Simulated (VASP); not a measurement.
# AlC (P4/mmm) in VASP: relaxation of cell and atoms with PBE

Aim: the relaxation of cell and atoms of AlC with PBE.

Everything below comes from runs of VASP 6.6.1. Logs are shortened: lines on timing, memory, paths and dates and some standing lists are left out, and cuts for length are marked.

## (1) The cell of the first run

The structure is tetragonal, space group P4/mmm (No. 123). The conventional cell has a = 2.623 Å, b = 2.623 Å, c = 3.438 Å, α = 90.00°, β = 90.00°, γ = 90.00°. Al (site symmetry 4/mmm) has 8 C at 2.53 Å and 4 Al at 2.62 Å within 3.3 Å. Within 3.3 Å of C (site symmetry 4/mmm) lie 8 Al at 2.53 Å and 4 C at 2.62 Å.

## (2) Relaxation of cell and atoms, PBE

The input, INCAR:

```
SYSTEM = AlC
ALGO = Normal
EDIFF = 1E-7
EDIFFG = -0.04
ENCUT = 600
GGA = PE
GGA_COMPAT = .False.
IBRION = 2
ISIF = 3
ISMEAR = 0
LASPH = .True.
LCHARG = .False.
LREAL = .False.
LWAVE = .False.
NELM = 120
NELMIN = 4
NSW = 90
PREC = Accurate
SIGMA = 0.1
```

The input, KPOINTS:

```
k-points
0
Gamma
  6 6 6
  0 0 0
```

The input, POSCAR:

```
AlC
1.0
    2.6231602795      0.0000000000      0.0000000000
    0.0000000000      2.6231602795      0.0000000000
    0.0000000000      0.0000000000      3.4382136521
Al C
1 1
Direct
    0.5000000000      0.5000000000      0.5000000000
    0.0000000000      0.0000000000      0.0000000000
```

Potentials or basis: VASP PAW PBE potentials, release 64 (Al, C).

Run with:

```bash
cat potpaw_PBE.64/Al/POTCAR potpaw_PBE.64/C/POTCAR > POTCAR
mpirun -np 1 vasp_std > vasp.out
```

OUTCAR:

```text
SYSTEM = AlC
   EDIFF = 1E-7
   EDIFFG = -0.04
   ENCUT = 600
   GGA = PE
   IBRION = 2
   ISIF = 3
   ISMEAR = 0
   LASPH = .True.
   LREAL = .False.
   NELM = 120
   NELMIN = 4
   NSW = 90
   PREC = Accurate

 ion  position               nearest neighbor table
   1  0.500  0.500  0.500-   2 2.53   2 2.53   2 2.53   2 2.53   2 2.53   2 2.53   2 2.53   2 2.53

   2  0.000  0.000  0.000-   1 2.53   1 2.53   1 2.53   1 2.53   1 2.53   1 2.53   1 2.53   1 2.53

  LATTYP: Found a simple tetragonal cell.
 ALAT       =     2.6231602795
 C/A-ratio  =     1.3107142857

  Lattice vectors:

 A1 = (   2.6231602795,   0.0000000000,   0.0000000000)
 A2 = (   0.0000000000,   2.6231602795,   0.0000000000)
 A3 = (   0.0000000000,   0.0000000000,   3.4382136521)

Analysis of symmetry for initial positions (statically):
=====================================================================
 Subroutine PRICEL returns:
 Original cell was already a primitive cell.

 Routine SETGRP: Setting up the symmetry group for a
 simple tetragonal supercell.

 Subroutine GETGRP returns: Found 16 space group operations
 (whereof 16 operations were pure point group operations)
 out of a pool of 16 trial point group operations.

The static configuration has the point symmetry D_4h.

Analysis of symmetry for dynamics (positions and initial velocities):
=====================================================================
 Subroutine PRICEL returns:
 Original cell was already a primitive cell.

 Routine SETGRP: Setting up the symmetry group for a
 simple tetragonal supercell.

 Subroutine GETGRP returns: Found 16 space group operations
 (whereof 16 operations were pure point group operations)
 out of a pool of 16 trial point group operations.

The dynamic configuration has the point symmetry D_4h.

 Subroutine INISYM returns: Found 16 space group operations
 (whereof 16 operations are pure point group operations),
 and found     1 'primitive' translations

----------------------------------------------------------------------------------------

                                     Primitive cell

  volume of cell :      23.6582

  direct lattice vectors                    reciprocal lattice vectors
     2.623160279  0.000000000  0.000000000     0.381219557  0.000000000  0.000000000
     0.000000000  2.623160279  0.000000000     0.000000000  0.381219557  0.000000000
     0.000000000  0.000000000  3.438213652     0.000000000  0.000000000  0.290848708

  length of vectors
     2.623160279  2.623160279  3.438213652     0.381219557  0.381219557  0.290848708

  position of ions in fractional coordinates (direct lattice)
     0.500000000  0.500000000  0.500000000
     0.000000000  0.000000000  0.000000000

  ion indices of the primitive-cell ions
   primitive index   ion index
                 1           1
                 2           2

----------------------------------------------------------------------------------------

 KPOINTS: k-points

Automatic generation of k-mesh.
 Grid dimensions read from file:
 generate k-points for:    6    6    6

 Generating k-lattice:

  Cartesian coordinates                     Fractional coordinates (reciprocal lattice)
     0.063536593  0.000000000  0.000000000     0.166666667  0.000000000  0.000000000
     0.000000000  0.063536593  0.000000000     0.000000000  0.166666667  0.000000000
     0.000000000  0.000000000  0.048474785     0.000000000  0.000000000  0.166666667

  Length of vectors
     0.063536593  0.063536593  0.048474785

  Shift w.r.t. Gamma in fractional coordinates (k-lattice)
     0.000000000  0.000000000  0.000000000

 Subroutine IBZKPT returns following result:
 ===========================================

 Found     40 irreducible k-points:

 Following reciprocal coordinates:
            Coordinates               Weight
  0.000000  0.000000  0.000000      1.000000
  0.166667  0.000000  0.000000      4.000000
  0.333333  0.000000  0.000000      4.000000
  0.500000  0.000000  0.000000      2.000000
  0.166667  0.166667  0.000000      4.000000
  0.333333  0.166667  0.000000      8.000000
[... 16 lines left out ...]
  0.333333  0.000000  0.333333      8.000000
  0.500000  0.000000  0.333333      4.000000
 [... further k-points ...]
   k-points           NKPTS =     40   k-points in BZ     NKDIM =     40   number of bands    NBANDS=      7
   number of dos      NEDOS =    301   number of ions     NIONS =      2
   total plane-waves  NPLWV =  16128
   dimension x,y,z NGX =    24 NGY =   24 NGZ =   28
   dimension x,y,z NGXF=    48 NGYF=   48 NGZF=   56
   ions per type =               1   1
   NGX,Y,Z   is equivalent  to a cutoff of  15.21, 15.21, 13.54 a.u.
   NGXF,Y,Z  is equivalent  to a cutoff of  30.42, 30.42, 27.08 a.u.
 SYSTEM =  AlC
   PREC   = accura    normal or accurate (medium, high low for compatibility)
   ISTART =      0    job   : 0-new  1-cont  2-samecut
   ICHARG =      2    charge: 1-file 2-atom 10-const
   ISPIN  =      1    spin polarized calculation?
   LNONCOLLINEAR =      F non collinear calculations
   LSORBIT =      F    spin-orbit coupling
   LASPH  =      T    aspherical Exc in radial PAW
   ENCUT  =  600.0 eV  44.10 Ry    6.64 a.u.   5.24  5.24  6.87*2*pi/ulx,y,z
   NELM   =    120;   NELMIN=  4; NELMDL= -5     # of ELM steps
   EDIFF  = 0.1E-06   stopping-criterion for ELM
   LREAL  =      F    real-space projection
   EDIFFG = -.4E-01   stopping-criterion for IOM
   NSW    =     90    number of steps for IOM
   IBRION =      2    ionic relax: 0-MD 1-quasi-New 2-CG
   NFREE  =      1    steps in history (QN), initial steepest desc. (CG)
   ISIF   =      3    stress and relaxation
   ISYM   =      2    0-nonsym 1-usesym 2-fastsym
   POTIM  = 0.5000    time-step for ionic-motion
   TEBEG  =    0.0;   TEEND  =   0.0 temperature during run
   PSTRESS=    0.0 pullay stress
   NELECT =       7.0000    total number of electrons
   NUPDOWN=      -1.0000    fix difference up-down
   EMIN   =  10.00;   EMAX   =-10.00  energy-range for DOS
   EFERMI =   0.00;   METHOD = LEGACY
   ISMEAR =     0;   SIGMA  =   0.10  broadening in eV -4-tet -1-fermi 0-gaus
   EFERMI_NEDOS =   21; number of points for ismear=-14 and -15
   IALGO  =     38    algorithm
   IMIX   =      4    mixing-type and parameters
     AMIX     =   0.40;   BMIX     =  1.00
     AMIX_MAG =   1.60;   BMIX_MAG =  1.00
  volume/ion in A,a.u.               =      11.83        79.83
  Fermi-wavevector in a.u.,A,eV,Ry     =   1.090888  2.061479 16.191419  1.190036
  Thomas-Fermi vector in A             =   2.227121
   LORBIT       =      0    0 simple, 1 ext, 2 COOP (PROOUT), +10 PAW based schemes
   GGA     = PE    functional components
   LHFCALC =     F    Hartree Fock is set to
   AEXX    =    0.0000 exact exchange contribution
   IVDW    =     0    specifies the selected vdW correction
   LEPSILON=     F    determine dielectric tensor
   LRPA    =     F    only Hartree local field effects (RPA)
 conjugate gradient relaxation of ions
 non-spin polarized calculation
 Gauss-broadening in eV      SIGMA  =   0.10
  energy-cutoff  :      600.00
  volume of cell :       23.66
 maximum number of plane-waves:       805
 NGX is ok and might be reduce to    24

--------------------------------------- Ionic step        1  -------------------------------------------

 number of electron       7.0000000 magnetization

 Free energy of the ion-electron system (eV)
  ---------------------------------------------------
  ext. energy  EPLUGINS =         0.00000000
  ---------------------------------------------------
  free energy    TOTEN  =        -9.51213660 eV

  energy without entropy =       -9.50598145  energy(sigma->0) =       -9.50905903

------------------------ aborting loop because EDIFF is reached ----------------------------------------

  FORCE on cell =-STRESS in cart. coord.  units (eV):
  Direction    XX          YY          ZZ          XY          YZ          ZX
  --------------------------------------------------------------------------------------
  -------------------------------------------------------------------------------------
  Total        0.1323737      0.1323737     -6.6363613      0.0000000      0.0000000     -0.0000000
  in kB        8.9645731      8.9645731   -449.4258921      0.0000000      0.0000000     -0.0000000
  external PRESSURE =    -143.8322486 kB  Pullay stress =       0.0000000 kB
[... 89 lines left out ...]
  FREE ENERGIE OF THE ION-ELECTRON SYSTEM (eV)
  ---------------------------------------------------
  free  energy   TOTEN  =       -10.3700572801 eV

  energy  without entropy=      -10.3643178828  energy(sigma->0) =      -10.36718758

 E-fermi :  10.1387     XC(G=0): -11.8296

 val. band max:       10.0755996003   @ k =   0.5000   0.3333   0.1667
 cond. band min:      10.1542972833   @ k =   0.5000   0.0000   0.3333
 fundamental gap:      0.0786976830
 Fermi energy:        10.1387254021

 k-point     1 :       0.0000    0.0000    0.0000
  band No.  band energies     occupation
      1      -5.7648      2.00000
      2       9.2721      2.00000
      3      10.3464      0.00331
      4      10.3464      0.00331
      5      13.8306      0.00000
      6      16.1141      0.00000
      7      16.3358      0.00000
[... 221 lines left out ...]
 k-point    24 :       0.5000    0.0000    0.3333
  band No.  band energies     occupation
      1      -0.6525      2.00000
      2       2.3989      2.00000
      3       5.4139      2.00000
      4      10.1543      0.82570
      5      12.5771      0.00000
      6      19.8606      0.00000
      7      20.8946      0.00000

 [... further k-points ...]

[... ionic steps 4 to 7 ...]

--------------------------------------- Ionic step        8  -------------------------------------------

 number of electron       7.0000000 magnetization

------------------------ aborting loop because EDIFF is reached ----------------------------------------
[... 67 lines left out ...]
--------------------------------------- Ionic step       10  -------------------------------------------

 number of electron       7.0000000 magnetization

 Free energy of the ion-electron system (eV)
  ---------------------------------------------------
  ext. energy  EPLUGINS =         0.00000000
  ---------------------------------------------------
  free energy    TOTEN  =       -10.39252046 eV

  energy without entropy =      -10.38907347  energy(sigma->0) =      -10.39079696

 E-fermi :   9.9112     XC(G=0): -11.7335

 val. band max:        9.8653004951   @ k =   0.5000   0.3333   0.1667
 cond. band min:       9.9183843295   @ k =   0.5000   0.0000   0.3333
 fundamental gap:      0.0530838343
 Fermi energy:         9.9112273967

 k-point     1 :       0.0000    0.0000    0.0000
  band No.  band energies     occupation
      1      -5.8381      2.00000
      2       9.1700      2.00000
      3       9.9674      0.42704
      4       9.9674      0.42704
      5      13.4597      0.00000
      6      15.7077      0.00000
      7      15.9766      0.00000
[... 221 lines left out ...]
 k-point    24 :       0.5000    0.0000    0.3333
  band No.  band energies     occupation
      1      -0.8335      2.00000
      2       2.2421      2.00000
      3       5.2653      2.00000
      4       9.9184      0.91938
      5      12.1764      0.00000
      6      19.3453      0.00000
      7      20.2518      0.00000

 [... further k-points ...]

------------------------ aborting loop because EDIFF is reached ----------------------------------------

  FORCE on cell =-STRESS in cart. coord.  units (eV):
  Direction    XX          YY          ZZ          XY          YZ          ZX
  --------------------------------------------------------------------------------------
  -------------------------------------------------------------------------------------
  Total       -0.0148464     -0.0148464     -0.0353131      0.0000000      0.0000000      0.0000000
  in kB       -1.2196992     -1.2196992     -2.9011358      0.0000000      0.0000000      0.0000000
  external PRESSURE =      -1.7801780 kB  Pullay stress =       0.0000000 kB
[... 17 lines left out ...]
  FREE ENERGIE OF THE ION-ELECTRON SYSTEM (eV)
  ---------------------------------------------------
  free  energy   TOTEN  =       -10.3925204576 eV

  energy  without entropy=      -10.3890734718  energy(sigma->0) =      -10.39079696

 reached required accuracy - stopping structural energy minimisation
```

Wall time 33 s (1 thread of Intel Xeon 8481C, shared host); peak memory 0.14 GiB.

Results:

```yaml
Free_energy: -10.3925 eV
Relaxed_volume: 9.75 Å³/atom
Relaxed_cell: a = 2.663 Å, b = 2.663 Å, c = 2.751 Å, α = 90.00°, β = 90.00°, γ = 90.00°
Space_group_after_relaxing_to_0.1_Å: Pm-3m (No. 221)
Energy_gained_by_relaxing: 440.2 meV/atom
Ionic_steps: 10
Pressure_after_relaxing: -0.2 GPa
Band_gap_on_the_k_mesh: zero (an odd number of electrons rules out a gap without spin polarisation)
```

Stress tensor (GPa, compression positive):
```
-0.12  0.00  0.00
 0.00 -0.12  0.00
 0.00  0.00 -0.29
```

Step by step:
| step | energy change (eV) | largest force (eV/Å) | pressure (GPa) | volume (Å³) |
| --- | --- | --- | --- | --- |
| 1 | 0.0000 | 0.0000 | -14.38 | 23.66 |
| 2 | -0.8104 | 0.0000 | -3.71 | 20.00 |
| 3 | -0.8579 | 0.0000 | 0.79 | 19.42 |
| 4 | -0.8314 | 0.0000 | 12.12 | 18.27 |
| 5 | -0.8704 | 0.0000 | 5.48 | 18.88 |
| 6 | -0.8728 | 0.0000 | 3.74 | 19.07 |
| 7 | -0.8771 | 0.0000 | -1.90 | 19.72 |
| 8 | -0.8803 | 0.0000 | 0.37 | 19.44 |
| 9 | -0.8803 | 0.0000 | 0.43 | 19.43 |
| 10 | -0.8804 | 0.0000 | -0.18 | 19.50 |

Final structure:
```cif
data_structure
_symmetry_space_group_name_H-M 'P 1'
_symmetry_Int_Tables_number 1
_cell_length_a 2.6625
_cell_length_b 2.6625
_cell_length_c 2.7510
_cell_angle_alpha 90.000
_cell_angle_beta 90.000
_cell_angle_gamma 90.000
_cell_volume 19.50
loop_
_atom_site_label
_atom_site_type_symbol
_atom_site_fract_x
_atom_site_fract_y
_atom_site_fract_z
_atom_site_occupancy
Al1 Al 0.50000 0.50000 0.50000 1
C1 C 0.00000 0.00000 0.00000 1
```

Caveat: the k points lie up to 0.39 Å⁻¹ apart in the final cell, too coarse for converged energies and pressures of a metal; the volume moved by over 15 % at a fixed basis, so the end points are rough; an odd number of electrons without spin polarisation forces a metal; a magnetic or distorted state may lie lower.

The gap in the log of VASP goes by the Fermi energy; the results here count the filled bands.